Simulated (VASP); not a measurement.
# SrTiO3 (Pm-3m) in VASP: single point with PBEsol

Aim: the single point of SrTiO3 with PBEsol.

Program: VASP 6.6.1. These are calculated values, not measurements. Logs are shortened: lines on timing, memory, paths and dates and some standing lists are left out, and cuts for length are marked.

**1. The cell of the first run**

Symmetry: Pm-3m, No. 221, cubic system. Conventional cell: a = 4.020 Å, b = 4.020 Å, c = 4.020 Å, α = 90.00°, β = 90.00°, γ = 90.00°. Within 3.7 Å of Sr (site symmetry m-3m) lie 12 O at 2.84 Å and 8 Ti at 3.48 Å. Within 2.7 Å of Ti (site symmetry m-3m) lie 6 O at 2.01 Å. O (site symmetry 4/mmm) has 2 Ti at 2.01 Å within 2.7 Å.

**2. Single point, PBEsol**

Input file INCAR:

```
SYSTEM = SrTiO3
PREC     = Accurate       ! precision mode
ENCUT    = 520            ! plane-wave cutoff, eV
EDIFF    = 1E-6           ! SCF threshold, eV
ISMEAR   = 0              ! smearing method
SIGMA    = 0.05           ! smearing width, eV
LREAL    = .False.        ! projectors in reciprocal space
LASPH    = .True.         ! aspherical terms in the spheres
NELM     = 60             ! most SCF steps
ALGO     = Normal         ! electronic algorithm
ISIF     = 2              ! what is computed and relaxed
LWAVE    = .False.        ! write WAVECAR
LCHARG   = .True.         ! write CHGCAR
GGA      = PS             ! functional
LELF     = .True.         ! ELF
LVHAR    = .True.       
NBANDS   = 28             ! bands
```

Input file KPOINTS:

```
regular mesh
0
Gamma
  4 4 4
  0 0 0
```

Input file POSCAR:

```
SrTiO3
1.0
    4.0200000000      0.0000000000      0.0000000000
    0.0000000000      4.0200000000      0.0000000000
    0.0000000000      0.0000000000      4.0200000000
Sr Ti O
1 1 3
Direct
    0.0000000000      0.0000000000      0.0000000000
    0.5000000000      0.5000000000      0.5000000000
    0.5000000000      0.5000000000      0.0000000000
    0.5000000000      0.0000000000      0.5000000000
    0.0000000000      0.5000000000      0.5000000000
```

Potentials or basis: VASP PAW PBE potentials, release 64 (Sr_sv, Ti_sv, O).

On the command line:

```sh
cat potpaw_PBE.64/Sr_sv/POTCAR potpaw_PBE.64/Ti_sv/POTCAR potpaw_PBE.64/O/POTCAR > POTCAR
mpirun -np 1 vasp_std > vasp.out
```

OUTCAR:

```text
SYSTEM = SrTiO3
   PREC = Accurate
   ENCUT = 520
   EDIFF = 1E-6
   ISMEAR = 0
   LREAL = .False.
   LASPH = .True.
   NELM = 60
   ISIF = 2
   GGA = PS

 ion  position               nearest neighbor table
   1  0.000  0.000  0.000-   3 2.84   4 2.84   5 2.84   4 2.84   5 2.84   3 2.84   5 2.84   5 2.84
                             3 2.84   4 2.84   4 2.84   3 2.84   2 3.48   2 3.48   2 3.48   2 3.48
   2  0.500  0.500  0.500-   3 2.01   4 2.01   5 2.01   3 2.01   4 2.01   5 2.01   1 3.48   1 3.48
                             1 3.48   1 3.48   1 3.48   1 3.48   1 3.48   1 3.48
   3  0.500  0.500  0.000-   2 2.01   2 2.01   1 2.84   1 2.84   1 2.84   1 2.84
   4  0.500  0.000  0.500-   2 2.01   2 2.01   1 2.84   1 2.84   1 2.84   1 2.84
   5  0.000  0.500  0.500-   2 2.01   2 2.01   1 2.84   1 2.84   1 2.84   1 2.84

  LATTYP: Found a simple cubic cell.
 ALAT       =     4.0200000000

  Lattice vectors:

 A1 = (   4.0200000000,   0.0000000000,   0.0000000000)
 A2 = (   0.0000000000,   4.0200000000,   0.0000000000)
 A3 = (   0.0000000000,   0.0000000000,   4.0200000000)

Analysis of symmetry for initial positions (statically):
=====================================================================
 Subroutine PRICEL returns:
 Original cell was already a primitive cell.

 Routine SETGRP: Setting up the symmetry group for a
 simple cubic supercell.

 Subroutine GETGRP returns: Found 48 space group operations
 (whereof 48 operations were pure point group operations)
 out of a pool of 48 trial point group operations.

The static configuration has the point symmetry O_h .

Analysis of symmetry for dynamics (positions and initial velocities):
=====================================================================
 Subroutine PRICEL returns:
 Original cell was already a primitive cell.

 Routine SETGRP: Setting up the symmetry group for a
 simple cubic supercell.

 Subroutine GETGRP returns: Found 48 space group operations
 (whereof 48 operations were pure point group operations)
 out of a pool of 48 trial point group operations.

The dynamic configuration has the point symmetry O_h .

 Subroutine INISYM returns: Found 48 space group operations
 (whereof 48 operations are pure point group operations),
 and found     1 'primitive' translations

----------------------------------------------------------------------------------------

                                     Primitive cell

  volume of cell :      64.9648

  direct lattice vectors                    reciprocal lattice vectors
     4.020000000  0.000000000  0.000000000     0.248756219  0.000000000  0.000000000
     0.000000000  4.020000000  0.000000000     0.000000000  0.248756219  0.000000000
     0.000000000  0.000000000  4.020000000     0.000000000  0.000000000  0.248756219

  length of vectors
     4.020000000  4.020000000  4.020000000     0.248756219  0.248756219  0.248756219

  position of ions in fractional coordinates (direct lattice)
     0.000000000  0.000000000  0.000000000
     0.500000000  0.500000000  0.500000000
     0.500000000  0.500000000  0.000000000
     0.500000000  0.000000000  0.500000000
     0.000000000  0.500000000  0.500000000

  ion indices of the primitive-cell ions
   primitive index   ion index
                 1           1
                 2           2
                 3           3
                 4           4
                 5           5

----------------------------------------------------------------------------------------

 KPOINTS: regular mesh

Automatic generation of k-mesh.
 Grid dimensions read from file:
 generate k-points for:    4    4    4

 Generating k-lattice:

  Cartesian coordinates                     Fractional coordinates (reciprocal lattice)
     0.062189055  0.000000000  0.000000000     0.250000000  0.000000000  0.000000000
     0.000000000  0.062189055  0.000000000     0.000000000  0.250000000  0.000000000
     0.000000000  0.000000000  0.062189055     0.000000000  0.000000000  0.250000000

  Length of vectors
     0.062189055  0.062189055  0.062189055

  Shift w.r.t. Gamma in fractional coordinates (k-lattice)
     0.000000000  0.000000000  0.000000000

 Subroutine IBZKPT returns following result:
 ===========================================

 Found     10 irreducible k-points:

 Following reciprocal coordinates:
            Coordinates               Weight
  0.000000  0.000000  0.000000      1.000000
  0.250000  0.000000  0.000000      6.000000
  0.500000  0.000000  0.000000      3.000000
  0.250000  0.250000  0.000000     12.000000
  0.500000  0.250000  0.000000     12.000000
  0.500000  0.500000  0.000000      3.000000
  0.250000  0.250000  0.250000      8.000000
  0.500000  0.250000  0.250000     12.000000
  0.500000  0.500000  0.250000      6.000000
  0.500000  0.500000  0.500000      1.000000
   k-points           NKPTS =     10   k-points in BZ     NKDIM =     10   number of bands    NBANDS=     28
   number of dos      NEDOS =    301   number of ions     NIONS =      5
   total plane-waves  NPLWV =  27000
   dimension x,y,z NGX =    30 NGY =   30 NGZ =   30
   dimension x,y,z NGXF=    60 NGYF=   60 NGZF=   60
   ions per type =               1   1   3
   NGX,Y,Z   is equivalent  to a cutoff of  12.41, 12.41, 12.41 a.u.
   NGXF,Y,Z  is equivalent  to a cutoff of  24.81, 24.81, 24.81 a.u.
 SYSTEM =  SrTiO3
   PREC   = accura    normal or accurate (medium, high low for compatibility)
   ISTART =      0    job   : 0-new  1-cont  2-samecut
   ICHARG =      2    charge: 1-file 2-atom 10-const
   ISPIN  =      1    spin polarized calculation?
   LNONCOLLINEAR =      F non collinear calculations
   LSORBIT =      F    spin-orbit coupling
   LASPH  =      T    aspherical Exc in radial PAW
   ENCUT  =  520.0 eV  38.22 Ry    6.18 a.u.   7.47  7.47  7.47*2*pi/ulx,y,z
   NELM   =     60;   NELMIN=  2; NELMDL= -5     # of ELM steps
   EDIFF  = 0.1E-05   stopping-criterion for ELM
   LREAL  =      F    real-space projection
   EDIFFG = 0.1E-04   stopping-criterion for IOM
   NSW    =      0    number of steps for IOM
   IBRION =     -1    ionic relax: 0-MD 1-quasi-New 2-CG
   NFREE  =      0    steps in history (QN), initial steepest desc. (CG)
   ISIF   =      2    stress and relaxation
   ISYM   =      2    0-nonsym 1-usesym 2-fastsym
   POTIM  = 0.5000    time-step for ionic-motion
   TEBEG  =    0.0;   TEEND  =   0.0 temperature during run
   PSTRESS=    0.0 pullay stress
   NELECT =      40.0000    total number of electrons
   NUPDOWN=      -1.0000    fix difference up-down
   EMIN   =  10.00;   EMAX   =-10.00  energy-range for DOS
   EFERMI =   0.00;   METHOD = LEGACY
   ISMEAR =     0;   SIGMA  =   0.05  broadening in eV -4-tet -1-fermi 0-gaus
   EFERMI_NEDOS =   21; number of points for ismear=-14 and -15
   IALGO  =     38    algorithm
   IMIX   =      4    mixing-type and parameters
     AMIX     =   0.40;   BMIX     =  1.00
     AMIX_MAG =   1.60;   BMIX_MAG =  1.00
  volume/ion in A,a.u.               =      12.99        87.68
  Fermi-wavevector in a.u.,A,eV,Ry     =   1.392736  2.631889 26.391402  1.939713
  Thomas-Fermi vector in A             =   2.516450
   LORBIT       =      0    0 simple, 1 ext, 2 COOP (PROOUT), +10 PAW based schemes
   GGA     = PS    functional components
   LHFCALC =     F    Hartree Fock is set to
   AEXX    =    0.0000 exact exchange contribution
   IVDW    =     0    specifies the selected vdW correction
   LEPSILON=     F    determine dielectric tensor
   LRPA    =     F    only Hartree local field effects (RPA)
 non-spin polarized calculation
 Gauss-broadening in eV      SIGMA  =   0.05
  energy-cutoff  :      520.00
  volume of cell :       64.96
 maximum number of plane-waves:      1763
 NGX is ok and might be reduce to    30
   NGX = 15   NGY = 15   NGZ = 15

 number of electron      39.9999976 magnetization

 Free energy of the ion-electron system (eV)
  ---------------------------------------------------
  ext. energy  EPLUGINS =         0.00000000
  ---------------------------------------------------
  free energy    TOTEN  =       -41.72604984 eV

  energy without entropy =      -41.72604984  energy(sigma->0) =      -41.72604984

 E-fermi :   3.6611     XC(G=0): -11.0823

 val. band max:        3.3445374831   @ k =   0.5000   0.5000   0.5000
 cond. band min:       4.9704281930   @ k =   0.0000   0.0000   0.0000
 fundamental gap:      1.6258907099
 Fermi energy:         3.6610550034

 k-point     1 :       0.0000    0.0000    0.0000
  band No.  band energies     occupation
      1     -53.2324      2.00000
      2     -29.5788      2.00000
      3     -29.5395      2.00000
      4     -29.5395      2.00000
      5     -29.5395      2.00000
      6     -13.7007      2.00000
[... 20 lines left out ...]
     27       8.5376      0.00000
     28       8.6361      0.00000

 k-point     2 :       0.2500    0.0000    0.0000
  band No.  band energies     occupation
      1     -53.2319      2.00000
      2     -29.6237      2.00000
      3     -29.5386      2.00000
      4     -29.5386      2.00000
      5     -29.5105      2.00000
      6     -13.7579      2.00000
[... 20 lines left out ...]
     27       9.3913      0.00000
     28      10.0295      0.00000

 k-point     3 :       0.5000    0.0000    0.0000
  band No.  band energies     occupation
      1     -53.2314      2.00000
      2     -29.6554      2.00000
      3     -29.5376      2.00000
      4     -29.5376      2.00000
      5     -29.4945      2.00000
      6     -13.8830      2.00000
[... 20 lines left out ...]
     27      10.2621      0.00000
     28      11.0309      0.00000

 k-point     4 :       0.2500    0.2500    0.0000
  band No.  band energies     occupation
      1     -53.2314      2.00000
      2     -29.6197      2.00000
      3     -29.5625      2.00000
      4     -29.5377      2.00000
      5     -29.5066      2.00000
      6     -13.6344      2.00000
[... 20 lines left out ...]
     27      10.2358      0.00000
     28      10.5162      0.00000

 k-point     5 :       0.5000    0.2500    0.0000
  band No.  band energies     occupation
      1     -53.2309      2.00000
      2     -29.6296      2.00000
      3     -29.5616      2.00000
      4     -29.5367      2.00000
      5     -29.5132      2.00000
      6     -13.6084      2.00000
[... 20 lines left out ...]
     27      11.1732      0.00000
     28      11.2744      0.00000

 k-point     6 :       0.5000    0.5000    0.0000
  band No.  band energies     occupation
      1     -53.2305      2.00000
      2     -29.5853      2.00000
      3     -29.5853      2.00000
      4     -29.5505      2.00000
      5     -29.5358      2.00000
      6     -13.0892      2.00000
[... 20 lines left out ...]
     27      11.1507      0.00000
     28      12.3445      0.00000

 k-point     7 :       0.2500    0.2500    0.2500
  band No.  band energies     occupation
      1     -53.2309      2.00000
      2     -29.6085      2.00000
      3     -29.5614      2.00000
      4     -29.5614      2.00000
      5     -29.5104      2.00000
      6     -13.4612      2.00000
[... 20 lines left out ...]
     27      10.4787      0.00000
     28      10.4787      0.00000

 k-point     8 :       0.5000    0.2500    0.2500
  band No.  band energies     occupation
      1     -53.2305      2.00000
      2     -29.6113      2.00000
      3     -29.5607      2.00000
      4     -29.5604      2.00000
      5     -29.5244      2.00000
      6     -13.3422      2.00000
[... 20 lines left out ...]
     27      11.0925      0.00000
     28      11.1684      0.00000

 k-point     9 :       0.5000    0.5000    0.2500
  band No.  band energies     occupation
      1     -53.2300      2.00000
      2     -29.5842      2.00000
      3     -29.5842      2.00000
      4     -29.5596      2.00000
      5     -29.5443      2.00000
      6     -12.8282      2.00000
[... 20 lines left out ...]
     27      10.8912      0.00000
     28      10.8912      0.00000

 k-point    10 :       0.5000    0.5000    0.5000
  band No.  band energies     occupation
      1     -53.2295      2.00000
      2     -29.5831      2.00000
      3     -29.5831      2.00000
      4     -29.5831      2.00000
      5     -29.5381      2.00000
      6     -12.5467      2.00000
[... 20 lines left out ...]
     27      10.7964      0.00000
     28      10.7964      0.00000

------------------------ aborting loop because EDIFF is reached ----------------------------------------

  FORCE on cell =-STRESS in cart. coord.  units (eV):
  Direction    XX          YY          ZZ          XY          YZ          ZX
  --------------------------------------------------------------------------------------
  -------------------------------------------------------------------------------------
  Total       -5.7204077     -5.7204077     -5.7204077      0.0000000     -0.0000000      0.0000000
  in kB     -141.0780350   -141.0780350   -141.0780350      0.0000000     -0.0000000      0.0000000
  external PRESSURE =    -141.0780350 kB  Pullay stress =       0.0000000 kB

 VOLUME and BASIS-vectors are now :
 -----------------------------------------------------------------------------
  energy-cutoff  :      520.00
  volume of cell :       64.96
      direct lattice vectors                 reciprocal lattice vectors
     4.020000000  0.000000000  0.000000000     0.248756219  0.000000000  0.000000000
     0.000000000  4.020000000  0.000000000     0.000000000  0.248756219  0.000000000
     0.000000000  0.000000000  4.020000000     0.000000000  0.000000000  0.248756219

 POSITION                                       TOTAL-FORCE (eV/Angst)
 -----------------------------------------------------------------------------------
      0.00000      0.00000      0.00000         0.000000      0.000000      0.000000
      2.01000      2.01000      2.01000         0.000000      0.000000      0.000000
      2.01000      2.01000      0.00000         0.000000      0.000000      0.000000
      2.01000      0.00000      2.01000         0.000000      0.000000      0.000000
      0.00000      2.01000      2.01000         0.000000      0.000000      0.000000
 -----------------------------------------------------------------------------------
    total drift:                                0.000000      0.000000     -0.000000

  FREE ENERGIE OF THE ION-ELECTRON SYSTEM (eV)
  ---------------------------------------------------
  free  energy   TOTEN  =       -41.7260498418 eV

  energy  without entropy=      -41.7260498418  energy(sigma->0) =      -41.72604984
```

Wall time 11 s (1 thread of Intel Xeon 6975P-C (Granite Rapids), shared host); peak memory 0.17 GiB.

What came out:

```yaml
Free_energy: -41.7260 eV
Pressure: -14.1 GPa
Band_gap_on_the_k_mesh: 1.63 eV (least direct gap 2.03 eV)
```

Caveat: the cell stands under tension; the PAW data sets were made with another functional, which shifts forces and pressure a little.
